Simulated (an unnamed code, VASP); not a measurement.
## Two plane-wave programs on AlN

File INCAR:

```
SYSTEM = AlN
PREC = Accurate ; ENCUT = 520
EDIFF = 1E-6 ; ISMEAR = 0
SIGMA = 0.05 ; LREAL = .False.
LASPH = .True. ; NELM = 80
ALGO = Normal ; ISIF = 2
LWAVE = .False. ; LCHARG = .False.
NBANDS = 16
```

File KPOINTS:

```
regular mesh
0
Gamma
  9 9 6
  0 0 0
```

File POSCAR:

```
AlN
1.0
    3.3030490248      0.0000000000      0.0000000000
   -1.6515245124      2.8605243654      0.0000000000
    0.0000000000      0.0000000000      4.1347231278
Al N
2 2
Direct
    0.3333333333      0.6666666667      0.7554689695
    0.6666666667      0.3333333333      0.2554689695
    0.3333333333      0.6666666667      0.2394651809
    0.6666666667      0.3333333333      0.7394651809
```

Input for the unnamed code:

```yaml
crystal:
  lattice:
    - [3.3030490248, 0.0, 0.0]
    - [-1.6515245124, 2.8605243654, 0.0]
    - [0.0, 0.0, 4.1347231278]
  atoms:
    - { symbol: Al, position: [0.3333333333, 0.6666666667, 0.7554689695] }
    - { symbol: Al, position: [0.6666666667, 0.3333333333, 0.2554689695] }
    - { symbol: "N", position: [0.3333333333, 0.6666666667, 0.2394651809] }
    - { symbol: "N", position: [0.6666666667, 0.3333333333, 0.7394651809] }
basis:
  ecutwfc: 520.0
kpoints:
  mp_grid: { grid: [9, 9, 6] }
hamiltonian:
  xc: lda
  pseudopotentials: { kind: paw, paw: { folder: soft_1 } }
scf:
  occupations: { method: gaussian, width: 0.05 }
output:
  forces: true
  stress: true
  eigenvalues: true
  write_density: true
  write_potential: true
  elf: true
  volumetric_format: npy
```

Change from the starting cell: mode 4 frozen in at -0.043 Å, equal normal strain along x, y and z +0.0083.

Alike in both runs: task single point; functional LDA; k mesh 9 × 9 × 6; occupations gaussian, width 0.05 eV; no spin polarisation.

```csv
,VASP,unnamed code
version,VASP 6.6.1,unnamed code
potentials or method,"VASP PAW LDA potentials, release 64 (Al, N), cutoff 520 eV","scalar-relativistic, plane waves, PAW"
valence electrons in the cell,16,16
```

The unnamed code gave:

* gap on the k mesh at the Fermi level (eV): 3.46
* least direct gap on the mesh (eV): 3.46
* pressure (GPa): -5.0
* traceless stress, the component that is largest in VASP (GPa): 1.94
* rms of the force components (eV/Å): 0.091

Problem. What did VASP give for the same quantities?

Solution. gap on the k mesh at the Fermi level (eV): 3.47; least direct gap on the mesh (eV): 3.47; pressure (GPa): -4.4; traceless stress, the component that is largest in VASP (GPa): 1.82; rms of the force components (eV/Å): 0.096.

LDA's correlation is that of Perdew and Zunger in VASP and of Perdew and Wang (1992) in the unnamed code. Atom by atom the forces differ by 0.006 eV/Å (rms over components).

Cost of the runs:

- unnamed code: 1.4 s of wall time on 1 thread of an AMD EPYC 9R45 (Zen 5), started by `dft run input.yaml --threads 1 --pin off --max-ram 2048MiB --backend cpu --events-out ev --progress --plain --runs-dir out`.

Each run was timed once on a shared host, so it is rough. A run may also have computed things that aren't shown. The unnamed code was a development build.
